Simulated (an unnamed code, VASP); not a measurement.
**One calculation of MgO2, two programs**

File INCAR:

```
SYSTEM = MgO2
  PREC = Accurate
  ENCUT = 600
  EDIFF = 1E-6
  ISMEAR = 0
  SIGMA = 0.02
  LREAL = .False.
  LASPH = .True.
  NELM = 120
  ALGO = Normal
  ISIF = 2
  LWAVE = .False.
  LCHARG = .False.
  GGA = PE
  NBANDS = 23
  GGA_COMPAT = .False.
```

The input KPOINTS:

```
regular mesh
0
Gamma
  8 8 8
  0 0 0
```

The input POSCAR:

```
MgO2
1.0
   -2.0093454498      2.0093454498      2.3806692627
    2.0093454498     -2.0093454498      2.3806692627
    2.0093454498      2.0093454498     -2.3806692627
Mg O
2 4
Direct
    0.2500000000      0.2500000000      0.0000000000
    0.7500000000      0.7500000000      0.0000000000
    0.1239212499      0.6239212499      0.7478424999
    0.6239212499      0.8760787501      0.5000000000
    0.8760787501      0.3760787501      0.2521575001
    0.3760787501      0.1239212499      0.5000000000
```

Input for the unnamed code:

```yaml
crystal:
  lattice:
    - [-2.0093454498, 2.0093454498, 2.3806692627]
    - [2.0093454498, -2.0093454498, 2.3806692627]
    - [2.0093454498, 2.0093454498, -2.3806692627]
  atoms:
    - { symbol: Mg, position: [0.25, 0.25, 0.0] }
    - { symbol: Mg, position: [0.75, 0.75, 0.0] }
    - { symbol: O, position: [0.1239212499, 0.6239212499, 0.7478424999] }
    - { symbol: O, position: [0.6239212499, 0.8760787501, 0.5] }
    - { symbol: O, position: [0.8760787501, 0.3760787501, 0.2521575001] }
    - { symbol: O, position: [0.3760787501, 0.1239212499, 0.5] }
basis:
  ecutwfc: 420
kpoints:
  mp_grid: { grid: [8, 8, 8] }
  band_path:
    path:
      - [[0.0, 0.0, 0.0], [0.0, 0.0, 0.5], [0.25, 0.25, 0.25], [0.0, 0.5, 0.0], [0.0, 0.0, 0.0], [0.5, 0.5, -0.5], [0.42809474, 0.57190526, -0.42809474]]
      - [[-0.42809474, 0.42809474, 0.42809474], [0.0, 0.0, 0.0]]
      - [[0.0, 0.0, 0.5], [-0.35618948, 0.35618948, 0.5]]
      - [[0.5, 0.5, -0.35618948], [0.5, 0.5, -0.5]]
    npoints: 12
hamiltonian:
  xc: pbe
scf:
  occupations: { method: gaussian, width: 0.02 }
  n_extra_bands: 6
output:
  forces: true
  stress: true
  eigenvalues: true
```

Alike in both runs: task single point; functional PBE; k mesh 8 × 8 × 8; occupations gaussian, width 0.02 eV; no spin polarisation.

|  | VASP | unnamed code |
| --- | --- | --- |
| version | VASP 6.6.1 | unnamed code |
| potentials or method | VASP PAW PBE potentials, release 64 (Mg, O), cutoff 600 eV | scalar-relativistic, plane waves, PAW |
| valence electrons in the cell | 28 | 44 |

The unnamed code gave:

| Quantity | Value |
| --- | --- |
| gap on the k mesh at the Fermi level (eV) | 3.80 |
| least direct gap on the mesh (eV) | 4.77 |
| rms of the force components (eV/Å) | 0.001 |

What did VASP give for the same quantities?

gap on the k mesh at the Fermi level (eV): 3.75; least direct gap on the mesh (eV): 4.72; rms of the force components (eV/Å): 0.107.

Atom by atom the forces differ by 0.106 eV/Å (rms over components). VASP's potentials hold 28 valence electrons a cell and the unnamed code's 44, so a difference there can come from the potentials and not from the codes.

Cost of the runs:

|  | unnamed code | VASP |
| --- | --- | --- |
| wall time | 3.1 s | not given |
| run on | 2 threads | 1 core |
| processor | Arm Neoverse V1 | AMD EPYC 7R13 |
| launch command | `dft run input.yaml --threads 2 --pin off --max-ram 5120MiB --backend cpu --events-out ev --progress --plain --runs-dir out` | `mpirun -np 1 vasp_std > vasp.out` |

Each time is that of a single run on a host shared with other jobs, which can slow it. A time includes anything else that the run computed. The unnamed code was a development build. These times show the scale of the cost.
